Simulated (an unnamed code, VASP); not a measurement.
Two plane-wave programs on Be2C

Contents of INCAR:

```
SYSTEM = Be2C
PREC = Accurate
ENCUT = 600
EDIFF = 1E-6
ISMEAR = 0
SIGMA = 0.1
LREAL = .False.
LASPH = .True.
NELM = 120
ALGO = Normal
ISIF = 2
LWAVE = .False.
LCHARG = .True.
GGA = PE
LELF = .True.
LVHAR = .True.
NBANDS = 11
GGA_COMPAT = .False.
```

Contents of KPOINTS:

```
regular mesh
0
Gamma
  6 6 6
  0 0 0
```

POSCAR

```
Be2C
1.0
    0.0000000000      2.4802080155      2.4802080155
    2.4802080155      0.0000000000      2.4802080155
    2.4802080155      2.4802080155      0.0000000000
Be C
2 1
Direct
    0.7500000000      0.7500000000      0.7500000000
    0.2500000000      0.2500000000      0.2500000000
    0.0000000000      0.0000000000      0.0000000000
```

Input for the unnamed code:

```yaml
crystal:
  lattice:
    - [0.0, 2.4802080155, 2.4802080155]
    - [2.4802080155, 0.0, 2.4802080155]
    - [2.4802080155, 2.4802080155, 0.0]
  atoms:
    - { symbol: Be, position: [0.75, 0.75, 0.75] }
    - { symbol: Be, position: [0.25, 0.25, 0.25] }
    - { symbol: C, position: [0.0, 0.0, 0.0] }
basis:
  ecutwfc: 420
kpoints:
  mp_grid: { grid: [6, 6, 6] }
hamiltonian:
  xc: pbe
scf:
  occupations: { method: gaussian, width: 0.1 }
output:
  forces: true
  stress: true
  eigenvalues: true
```

Alike in both runs: task single point; functional PBE; k mesh 6 × 6 × 6; occupations gaussian, width 0.1 eV; no spin polarisation.

|  | VASP | unnamed code |
| --- | --- | --- |
| version | VASP 6.6.1 | unnamed code |
| potentials or method | VASP PAW PBE potentials, release 64 (Be, C) | scalar-relativistic, plane waves, PAW |
| plane-wave cutoff (eV) | 600 | 420 |
| valence electrons in the cell | 8 | 8 |

|  | VASP | unnamed code | unnamed code less VASP |
| --- | --- | --- | --- |
| gap on the k mesh at the Fermi level (eV) | 0.93 | 0.94 | +0.006 |
| least direct gap on the mesh (eV) | 2.79 | 2.79 | 0.000 |
| pressure (GPa) | -39.7 | -39.8 | -0.07 |

Both programs put the cell under strong tension, so it lies far from rest at this level.
